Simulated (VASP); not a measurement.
A run of VASP 6.6.1 is set up as follows.

The input INCAR:

```
PREC = Accurate ; ENCUT = 600
EDIFF = 1E-6 ; ISMEAR = 0
SIGMA = 0.1 ; LREAL = F
LASPH = T ; NELM = 60
ALGO = Normal ; ISIF = 3
LWAVE = F ; LCHARG = F
GGA = PE ; IBRION = 2
NSW = 90 ; EDIFFG = -0.04
```

File KPOINTS:

```
Automatic mesh
0
Gamma
  6 6 4
```

The input POSCAR:

```
TaP3
1.0
    5.6852440124      0.0000000000      0.0000000000
   -2.8426220063      4.9235657415      0.0000000000
    0.0000000000      0.0000000000      5.1360341087
Ta P
2 6
Direct
    0.0000000000      0.0000000000      0.0000000000
    0.0000000000      0.0000000000      0.5000000000
    0.3115000000      0.3115000000      0.2500000000
    0.0000000000      0.3115000000      0.7500000000
    0.6885000000      0.0000000000      0.2500000000
    0.6885000000      0.6885000000      0.7500000000
    0.0000000000      0.6885000000      0.2500000000
    0.3115000000      0.0000000000      0.7500000000
```

Potentials or basis: VASP PAW PBE potentials, release 64 (Ta_pv, P).

Command:

```console
$ cat potpaw_PBE.64/Ta_pv/POTCAR potpaw_PBE.64/P/POTCAR > POTCAR
$ mpirun -np 1 vasp_std > vasp.out
```

Q: What does it give for the space group after relaxing (to 0.1 Å)?

A: P6_3/mcm (No. 193).

Q: Estimate the band gap on the k mesh.

A: Zero (bands 26 and 27 overlap by 0.78 eV).

Q: Estimate the relaxed volume.

A: 16.68 Å³/atom.

Final structure:
```
Ta P
1.0
     4.85671    0.00000    0.00000
    -2.42835    4.20603    0.00000
     0.00000    0.00000    6.53333
Ta P
2 6
Cartesian
  0.0000 0.0000 0.0000
  0.0000 0.0000 3.2667
  0.9872 1.7098 1.6333
  3.8695 1.7098 4.9000
  2.8824 0.0000 1.6333
  1.4412 2.4962 4.9000
  -1.4412 2.4962 1.6333
  -0.4540 4.2060 4.9000
```

Caveat: a cell axis changed by over 15 % at a fixed basis, so the end point is rough; spin-orbit coupling is left out, which moves the levels of the heavy elements.

Timing: the PBE cell relaxation behind this (8 atoms in its input) took 55 min of wall time on one MPI rank of Intel Xeon 8259CL. The host was shared, so the time is rough.
